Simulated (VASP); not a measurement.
Wanted: the native input for a VASP 6.6.1 run.

| Quantity | Value |
| --- | --- |
| Task | single point |
| Functional | PBE |
| Potentials or basis | VASP PAW PBE potentials, release 64 (Sn_d, O, Se) |
| Cutoff | 520 eV |
| k mesh | 6 × 6 × 1 |
| Occupations | gaussian, width 0.05 eV |
| Spin | no spin polarisation |
| Dipole correction | yes |
| Further INCAR settings | ALGO = Normal; EDIFF = 1e-06; NBANDS = 20; NELMDL = -8 |

The structure of SnSeO lies in POSCAR:

```
SnSeO
1.0
    3.4132070511      0.0000000000      0.0000000000
   -1.7066035255      2.9559240146      0.0000000000
    0.0000000000      0.0000000000     29.7091691608
Sn O Se
1 1 1
Direct
    0.3333333333      0.6666666667      0.3123265743
    0.6666666667      0.3333333333      0.3466445678
    0.6666666667      0.3333333333      0.2498391937
```

These files were run (other wordings do the same):

INCAR

```
SYSTEM = SnSeO
PREC = Accurate ; ENCUT = 520
EDIFF = 1E-6 ; ISMEAR = 0
SIGMA = 0.05 ; LREAL = .FALSE.
LASPH = .TRUE. ; NELM = 120
ALGO = Normal ; ISIF = 2
LWAVE = .FALSE. ; LCHARG = .FALSE.
LDIPOL = .TRUE. ; IDIPOL = 3
DIPOL = 0.5 0.5 0.303 ; GGA = PE
NBANDS = 20 ; GGA_COMPAT = .FALSE.
NELMDL = -8
```

KPOINTS

```
regular mesh
0
G
  6 6 1
  0 0 0
```

Potentials or basis: VASP PAW PBE potentials, release 64 (Sn_d, O, Se).

Command:

```console
$ cat potpaw_PBE.64/Sn_d/POTCAR potpaw_PBE.64/O/POTCAR potpaw_PBE.64/Se/POTCAR > POTCAR
$ mpirun -np 1 vasp_std > vasp.out
```

Results of the run:

- Largest force: 0.579 eV/Å
- Band gap on the k mesh: zero (bands 13 and 14 overlap by 0.41 eV)

Caveat: spin-orbit coupling is left out, which moves the levels of the heavy elements.

Run time: 61 s on 1 thread of Intel(R) Xeon(R) 6975P-C (Granite Rapids) (shared host), peak memory 0.42 GiB.
